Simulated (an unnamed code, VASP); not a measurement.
Mg in VASP and in the unnamed code

```
Mg
1.0
    -2.25750    1.85778    1.65493
     1.85778   -2.25750    1.65493
     4.16672    4.16672   -2.38703
Mg
2
Direct
  0.95841 0.04159 0.00000
  0.79159 0.20841 0.50000
```

Alike in both runs: task single point; functional revPBE; k mesh 21 × 21 × 10; occupations fermi-dirac, width 0.1 eV; no spin polarisation.

|  | VASP | unnamed code |
| --- | --- | --- |
| version | VASP 6.6.1 | unnamed code |
| potentials or method | VASP PAW PBE potentials, release 64 (Mg) | plane waves (420 eV) with PAW, scalar-relativistic |
| plane-wave cutoff (eV) | 520 | 420 |
| valence electrons in the cell | 4 | 20 |

The unnamed code gave:

| Quantity | Value |
| --- | --- |
| pressure (GPa) | -3.1 |
| traceless stress, the component that is largest in VASP (GPa) | 0.17 |

Which values does VASP return?

Pressure (GPa): -3.2; traceless stress, the component that is largest in VASP (GPa): 0.17.

VASP's potentials were made for PBE, not for revPBE. VASP's potentials hold 4 valence electrons a cell and the unnamed code's 20, so a difference there can come from the potentials and not from the codes.
